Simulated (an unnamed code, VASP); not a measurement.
# Two plane-wave programs on ZrTi2N3

File INCAR:

```
PREC = Accurate ; ENCUT = 520
EDIFF = 1E-6 ; ISMEAR = 0
SIGMA = 0.1 ; LREAL = F
LASPH = T ; NELM = 100
ALGO = Normal ; ISIF = 2
LWAVE = F ; LCHARG = T
GGA = PE ; LELF = T
LVHAR = T ; NBANDS = 34
```

File KPOINTS:

```
regular mesh
0
Gamma
  6 6 2
```

Contents of POSCAR:

```
ZrTi2N3
1.0
    3.0915952000      0.0000000000      0.0000000000
   -1.5457976000      2.6774000000      0.0000000000
    0.0000000000      0.0000000000      7.5634759000
Zr Ti N
1 2 3
Direct
    0.0000000000      0.0000000000      0.0000000000
    0.3333333000      0.6666667000      0.6586120000
    0.6666667000      0.3333333000      0.3413880000
    0.6666667000      0.3333333000      0.8171620000
    0.0000000000      0.0000000000      0.5000000000
    0.3333333000      0.6666667000      0.1828380000
```

Input for the unnamed code:

```yaml
crystal:
  lattice:
    - [3.0915952, 0.0, 0.0]
    - [-1.5457976, 2.6774, 0.0]
    - [0.0, 0.0, 7.5634759]
  atoms:
    - { symbol: Zr, position: [0.0, 0.0, 0.0] }
    - { symbol: Ti, position: [0.3333333, 0.6666667, 0.658612] }
    - { symbol: Ti, position: [0.6666667, 0.3333333, 0.341388] }
    - { symbol: "N", position: [0.6666667, 0.3333333, 0.817162] }
    - { symbol: "N", position: [0.0, 0.0, 0.5] }
    - { symbol: "N", position: [0.3333333, 0.6666667, 0.182838] }
basis:
  ecutwfc: 420
kpoints:
  mp_grid: { grid: [6, 6, 2] }
hamiltonian:
  xc: pbe
scf:
  occupations: { method: gaussian, width: 0.1 }
  lower_state_search: "off"
output:
  forces: true
  stress: true
  eigenvalues: true
```

Alike in both runs: task single point; functional PBE; k mesh 6 × 6 × 2; occupations gaussian, width 0.1 eV; no spin polarisation.

|  | VASP | unnamed code |
| --- | --- | --- |
| version | VASP 6.6.1 | unnamed code |
| potentials or method | VASP PAW PBE potentials, release 64 (Zr_sv, Ti_sv, N) | scalar-relativistic, plane waves, PAW |
| plane-wave cutoff (eV) | 520 | 420 |
| valence electrons in the cell | 51 | 51 |

```tsv
	VASP	unnamed code	unnamed code less VASP
gap on the k mesh at the Fermi level (eV)	none	none	-
pressure (GPa)	0.4	0.0	-0.38
traceless stress, the component that is largest in VASP (GPa)	1.00	1.05	+0.048
rms of the force components (eV/Å)	0.018	0.021	+0.0023
```

Atom by atom the forces differ by 0.005 eV/Å (rms over components). A gap of «none» marks a metal or a gap that the smearing closes.

The k mesh is coarse, so the values compare programs but aren't converged.

Run times:

|  | unnamed code | VASP |
| --- | --- | --- |
| wall time | 0.71 s | not given |
| run on | 4 threads | 1 core |
| processor | Arm Neoverse V2 | Intel Xeon Platinum 8488C (Sapphire Rapids) |
| launch command | `dft run input.yaml --threads 4 --pin off --max-ram 8192MiB --backend cpu --events-out ev --progress --plain --runs-dir out` | `mpirun -np 1 vasp_std > vasp.out` |

Each run was timed once on a shared host, so it is rough. A time includes anything else that the run computed. The unnamed code was a development build.
